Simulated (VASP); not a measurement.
# TaS2 in VASP: single point with PBE

Aim: the single point of TaS2 with PBE.

Everything below comes from runs of VASP 6.6.1. Logs are shortened: lines on timing, memory, paths and dates and some standing lists are left out, and cuts for length are marked.

### 1 The cell of the first run

The cell holds a slab with vacuum, 3 atoms: a = 3.261 Å, b = 3.261 Å, c = 21.320 Å, α = 90.00°, β = 90.00°, γ = 120.00°.

### 2 Single point, PBE

INCAR

```
PREC = Accurate
ENCUT = 400
EDIFF = 1E-6
ISMEAR = 0
SIGMA = 0.04
LREAL = F
LASPH = T
NELM = 120
ALGO = Normal
ISIF = 2
LWAVE = F
LCHARG = F
LDIPOL = T
IDIPOL = 3
DIPOL = 0.5 0.5 0.426
GGA = PE
NBANDS = 18
GGA_COMPAT = F
NELMDL = -8
```

KPOINTS

```
regular mesh
0
Gamma
  12 12 1
```

POSCAR

```
TaS2
1.0
    3.2605965391      0.0000000000      0.0000000000
   -1.6302982695      2.8237594343      0.0000000000
    0.0000000000      0.0000000000     21.3200000000
S Ta
2 1
Direct
    0.6666666667      0.3333333333      0.3515608965
    0.6666666667      0.3333333333      0.5000518625
    0.3333333333      0.6666666667      0.4258702359
```

Potentials or basis: VASP PAW PBE potentials, release 64 (S, Ta_pv).

The run is started by

```console
cat potpaw_PBE.64/S/POTCAR potpaw_PBE.64/Ta_pv/POTCAR > POTCAR
mpirun -np 1 vasp_std > vasp.out
```

OUTCAR:

```text
PREC = Accurate
   ENCUT = 400
   EDIFF = 1E-6
   ISMEAR = 0
   LREAL = F
   LASPH = T
   NELM = 120
   ISIF = 2
   GGA = PE
   NELMDL = -8

 ion  position               nearest neighbor table
   1  0.667  0.333  0.352-   3 2.46   3 2.46   3 2.46
   2  0.667  0.333  0.500-   3 2.46   3 2.46   3 2.46
   3  0.333  0.667  0.426-   2 2.46   2 2.46   2 2.46   1 2.46   1 2.46   1 2.46

  LATTYP: Found a hexagonal cell.
 ALAT       =     3.2605965391
 C/A-ratio  =     6.5386808041

  Lattice vectors:

 A1 = (   3.2605965391,   0.0000000000,   0.0000000000)
 A2 = (  -1.6302982695,   2.8237594343,   0.0000000000)
 A3 = (   0.0000000000,   0.0000000000,  21.3200000000)

Analysis of symmetry for initial positions (statically):
=====================================================================
 Subroutine PRICEL returns:
 Original cell was already a primitive cell.

 Routine SETGRP: Setting up the symmetry group for a
 hexagonal supercell.

 Subroutine GETGRP returns: Found  6 space group operations
 (whereof  6 operations were pure point group operations)
 out of a pool of 24 trial point group operations.

The static configuration has the point symmetry C_3v.

Analysis of symmetry for dynamics (positions and initial velocities):
=====================================================================
 Subroutine PRICEL returns:
 Original cell was already a primitive cell.

 Routine SETGRP: Setting up the symmetry group for a
 hexagonal supercell.

 Subroutine GETGRP returns: Found  6 space group operations
 (whereof  6 operations were pure point group operations)
 out of a pool of 24 trial point group operations.

The dynamic configuration has the point symmetry C_3v.

 Subroutine INISYM returns: Found  6 space group operations
 (whereof  6 operations are pure point group operations),
 and found     1 'primitive' translations

----------------------------------------------------------------------------------------

                                     Primitive cell

  volume of cell :     196.2962

  direct lattice vectors                    reciprocal lattice vectors
     3.260596539  0.000000000  0.000000000     0.306692345  0.177068908  0.000000000
    -1.630298269  2.823759434  0.000000000     0.000000000  0.354137816  0.000000000
     0.000000000  0.000000000 21.320000000     0.000000000  0.000000000  0.046904315

  length of vectors
     3.260596539  3.260596539 21.320000000     0.354137816  0.354137816  0.046904315

  position of ions in fractional coordinates (direct lattice)
     0.666666667  0.333333333  0.351560896
     0.666666667  0.333333333  0.500051863
     0.333333333  0.666666667  0.425870236

  ion indices of the primitive-cell ions
   primitive index   ion index
                 1           1
                 2           2
                 3           3

----------------------------------------------------------------------------------------

 KPOINTS: regular mesh

Automatic generation of k-mesh.
 Grid dimensions read from file:
 generate k-points for:   12   12    1

 Generating k-lattice:

  Cartesian coordinates                     Fractional coordinates (reciprocal lattice)
     0.025557695  0.014755742  0.000000000     0.083333333  0.000000000  0.000000000
     0.000000000  0.029511485  0.000000000     0.000000000  0.083333333  0.000000000
     0.000000000  0.000000000  0.046904315     0.000000000  0.000000000  1.000000000

  Length of vectors
     0.029511485  0.029511485  0.046904315

  Shift w.r.t. Gamma in fractional coordinates (k-lattice)
     0.000000000  0.000000000  0.000000000

 Subroutine IBZKPT returns following result:
 ===========================================

 Found     19 irreducible k-points:

 Following reciprocal coordinates:
            Coordinates               Weight
  0.000000  0.000000  0.000000      1.000000
  0.083333 -0.000000  0.000000      6.000000
  0.166667 -0.000000  0.000000      6.000000
  0.250000 -0.000000  0.000000      6.000000
  0.333333 -0.000000  0.000000      6.000000
  0.416667  0.000000  0.000000      6.000000
[... 11 lines left out ...]
  0.333333  0.250000  0.000000     12.000000
  0.333333  0.333333  0.000000      2.000000
   k-points           NKPTS =     19   k-points in BZ     NKDIM =     19   number of bands    NBANDS=     18
   number of dos      NEDOS =    301   number of ions     NIONS =      3
   total plane-waves  NPLWV =  80640
   dimension x,y,z NGX =    24 NGY =   24 NGZ =  140
   dimension x,y,z NGXF=    48 NGYF=   48 NGZF=  280
   ions per type =               2   1
   NGX,Y,Z   is equivalent  to a cutoff of  12.24, 12.24, 10.92 a.u.
   NGXF,Y,Z  is equivalent  to a cutoff of  24.47, 24.47, 21.83 a.u.
 SYSTEM =  unknown system
   PREC   = accura    normal or accurate (medium, high low for compatibility)
   ISTART =      0    job   : 0-new  1-cont  2-samecut
   ICHARG =      2    charge: 1-file 2-atom 10-const
   ISPIN  =      1    spin polarized calculation?
   LNONCOLLINEAR =      F non collinear calculations
   LSORBIT =      F    spin-orbit coupling
   LASPH  =      T    aspherical Exc in radial PAW
   ENCUT  =  400.0 eV  29.40 Ry    5.42 a.u.   5.32  5.32 34.77*2*pi/ulx,y,z
   NELM   =    120;   NELMIN=  2; NELMDL= -8     # of ELM steps
   EDIFF  = 0.1E-05   stopping-criterion for ELM
   LREAL  =      F    real-space projection
   EDIFFG = 0.1E-04   stopping-criterion for IOM
   NSW    =      0    number of steps for IOM
   IBRION =     -1    ionic relax: 0-MD 1-quasi-New 2-CG
   NFREE  =      0    steps in history (QN), initial steepest desc. (CG)
   ISIF   =      2    stress and relaxation
   ISYM   =      2    0-nonsym 1-usesym 2-fastsym
   POTIM  = 0.5000    time-step for ionic-motion
   TEBEG  =    0.0;   TEEND  =   0.0 temperature during run
   PSTRESS=    0.0 pullay stress
   NELECT =      23.0000    total number of electrons
   NUPDOWN=      -1.0000    fix difference up-down
   EMIN   =  10.00;   EMAX   =-10.00  energy-range for DOS
   EFERMI =   0.00;   METHOD = LEGACY
   ISMEAR =     0;   SIGMA  =   0.04  broadening in eV -4-tet -1-fermi 0-gaus
   EFERMI_NEDOS =   21; number of points for ismear=-14 and -15
   IALGO  =     38    algorithm
   IMIX   =      4    mixing-type and parameters
     AMIX     =   0.40;   BMIX     =  1.00
     AMIX_MAG =   1.60;   BMIX_MAG =  1.00
  volume/ion in A,a.u.               =      65.43       441.56
  Fermi-wavevector in a.u.,A,eV,Ry     =   0.801088  1.513836  8.731426  0.641742
  Thomas-Fermi vector in A             =   1.908508
   LORBIT       =      0    0 simple, 1 ext, 2 COOP (PROOUT), +10 PAW based schemes
   GGA     = PE    functional components
   LHFCALC =     F    Hartree Fock is set to
   AEXX    =    0.0000 exact exchange contribution
   IVDW    =     0    specifies the selected vdW correction
   LEPSILON=     F    determine dielectric tensor
   LRPA    =     F    only Hartree local field effects (RPA)
 non-spin polarized calculation
 Gauss-broadening in eV      SIGMA  =   0.04
  energy-cutoff  :      400.00
  volume of cell :      196.30
 maximum number of plane-waves:      3597
 NGX is ok and might be reduce to    24
   NGX = 11   NGY = 11   NGZ = 69

 dipolmoment           0.000000      0.000000      0.000266 electrons x Angstroem

 number of electron      23.0000000 magnetization

 dipolmoment           0.000000      0.000000     -0.000330 electrons x Angstroem

 Free energy of the ion-electron system (eV)
  ---------------------------------------------------
  ext. energy  EPLUGINS =         0.00000000
  ---------------------------------------------------
  free energy    TOTEN  =       -23.15984352 eV

  energy without entropy =      -23.15822284  energy(sigma->0) =      -23.15903318

 E-fermi :  -2.7857     XC(G=0):  -3.5275

 val. band max:       -2.7987483118   @ k =   0.2500  -0.0000   0.0000
 cond. band min:      -2.6675836733   @ k =   0.3333   0.1667   0.0000
 fundamental gap:      0.1311646384
 Fermi energy:        -2.7856797893

 k-point     1 :       0.0000    0.0000    0.0000
  band No.  band energies     occupation
      1     -37.1619      2.00000
      2     -37.0029      2.00000
      3     -37.0029      2.00000
      4     -16.9074      2.00000
      5     -15.3512      2.00000
      6      -8.5126      2.00000
[... 10 lines left out ...]
     17       2.2156      0.00000
     18       2.8249      0.00000

 k-point     2 :       0.0833   -0.0000    0.0000
  band No.  band energies     occupation
      1     -37.1571      2.00000
      2     -37.0287      2.00000
      3     -37.0087      2.00000
      4     -16.8007      2.00000
      5     -15.3169      2.00000
      6      -8.3820      2.00000
[... 10 lines left out ...]
     17       2.6104      0.00000
     18       2.9602      0.00000

 k-point     3 :       0.1667   -0.0000    0.0000
  band No.  band energies     occupation
      1     -37.1437      2.00000
      2     -37.0985      2.00000
      3     -37.0247      2.00000
      4     -16.4984      2.00000
      5     -15.2198      2.00000
      6      -8.0274      2.00000
[... 10 lines left out ...]
     17       3.1845      0.00000
     18       3.3442      0.00000

 k-point     4 :       0.2500   -0.0000    0.0000
  band No.  band energies     occupation
      1     -37.1923      2.00000
      2     -37.1254      2.00000
      3     -37.0465      2.00000
      4     -16.0543      2.00000
      5     -15.0782      2.00000
      6      -7.6473      2.00000
[... 270 lines left out ...]
      4     -15.0131      2.00000
      5     -14.7327      2.00000
      6      -7.8421      2.00000
[... 10 lines left out ...]
     17       4.4913      0.00000
     18       5.4407      0.00000

 k-point    18 :       0.3333    0.2500    0.0000
  band No.  band energies     occupation
      1     -37.3113      2.00000
      2     -37.1980      2.00000
      3     -37.0820      2.00000
      4     -14.7924      2.00000
      5     -14.6552      2.00000
      6      -7.8096      2.00000
[... 10 lines left out ...]
     17       4.0519      0.00000
     18       5.3185      0.00000

 k-point    19 :       0.3333    0.3333    0.0000
  band No.  band energies     occupation
      1     -37.2828      2.00000
      2     -37.2420      2.00000
      3     -37.0795      2.00000
      4     -14.7122      2.00000
      5     -14.6224      2.00000
      6      -7.8399      2.00000
[... 10 lines left out ...]
     17       4.3264      0.00000
     18       4.7414      0.00000

------------------------ aborting loop because EDIFF is reached ----------------------------------------

 vacuum level on the upper side and lower side of the slab       (xc-potential included)        -0.206        -0.200

  FORCE on cell =-STRESS in cart. coord.  units (eV):
  Direction    XX          YY          ZZ          XY          YZ          ZX
  --------------------------------------------------------------------------------------
  -------------------------------------------------------------------------------------
  Total        2.4887028      2.4887028      0.3266149      0.0000000      0.0000000     -0.0000000
  in kB       20.3128872     20.3128872      2.6658435      0.0000000      0.0000000     -0.0000000
  external PRESSURE =      14.4305393 kB  Pullay stress =       0.0000000 kB

 VOLUME and BASIS-vectors are now :
 -----------------------------------------------------------------------------
  energy-cutoff  :      400.00
  volume of cell :      196.30
      direct lattice vectors                 reciprocal lattice vectors
     3.260596539  0.000000000  0.000000000     0.306692345  0.177068908  0.000000000
    -1.630298269  2.823759434  0.000000000     0.000000000  0.354137816  0.000000000
     0.000000000  0.000000000 21.320000000     0.000000000  0.000000000  0.046904315

 POSITION                                       TOTAL-FORCE (eV/Angst)
 -----------------------------------------------------------------------------------
      1.63030      0.94125      7.49528        -0.000000      0.000000     -0.094306
      1.63030      0.94125     10.66111         0.000000      0.000000      0.128516
     -0.00000      1.88251      9.07955         0.000000     -0.000000     -0.034210
 -----------------------------------------------------------------------------------
    total drift:                               -0.000000      0.000000     -0.000661

  FREE ENERGIE OF THE ION-ELECTRON SYSTEM (eV)
  ---------------------------------------------------
  free  energy   TOTEN  =       -23.1598435203 eV

  energy  without entropy=      -23.1582228408  energy(sigma->0) =      -23.15903318

 vacuum level on the upper side and lower side of the slab         2.933         2.939
```

It took 81 s on 1 thread of Intel Xeon 8481C, shared host; peak memory 0.26 GiB.

What came out:

| Property | Result |
| --- | --- |
| Free energy | -23.1598 eV |
| Largest force | 0.129 eV/Å |
| Band gap on the k mesh | zero (an odd number of electrons rules out a gap without spin polarisation) |

Forces on the atoms (eV/Å):
```
S    0.000  0.000 -0.094
S    0.000  0.000  0.129
Ta   0.000  0.000 -0.034
```

Caveat: spin-orbit coupling is left out, which moves the levels of the heavy elements; an odd number of electrons without spin polarisation forces a metal; a magnetic or distorted state may lie lower.

The gap in the log of VASP goes by the Fermi energy; the results here count the filled bands.